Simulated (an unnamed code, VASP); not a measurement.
K: VASP beside the unnamed code

```
K
1.0
     3.97653    0.00000    0.00000
    -1.98826    3.44377    0.00000
     0.00000    0.00000   12.92372
K
4
Direct
  0.00000 0.00000 0.00000
  0.00000 0.00000 0.50000
  0.33333 0.66667 0.25000
  0.66667 0.33333 0.75000
```

Change from the starting cell: volume scaled by 0.6, LAPW.

Alike in both runs: task single point; functional PBE; k mesh 8 × 8 × 3; occupations fermi-dirac, width 0.1 eV; no spin polarisation.

|  | VASP | unnamed code |
| --- | --- | --- |
| version | VASP 6.6.1 | unnamed code |
| potentials or method | VASP PAW PBE potentials, release 64 (K_sv), cutoff 520 eV | all-electron LAPW, scalar-relativistic |

```csv
,VASP,unnamed code,unnamed code less VASP
pressure (GPa),4.8,4.8,+0.01
"traceless stress, the component that is largest in VASP (GPa)",-0.06,-0.06,0.000
```

The unnamed code ran all-electron here, and VASP with PAW potentials.

Run times:

|  | VASP | unnamed code |
| --- | --- | --- |
| wall time | not given | 5 s |
| run on | 1 core | 1 thread |
| processor | Intel Xeon 6975P-C (Granite Rapids) | Arm Neoverse V2 |
| launch command | `mpirun -np 1 vasp_std > vasp.out` | `dft run input.yaml --threads 1 --pin off --max-ram 3072MiB --backend cpu --events-out ev --progress --plain --runs-dir out` |

Each run was timed once on a host shared with other jobs, which can slow it. A time includes anything else that the run computed. The unnamed code was a development build. These times show the scale of the cost.
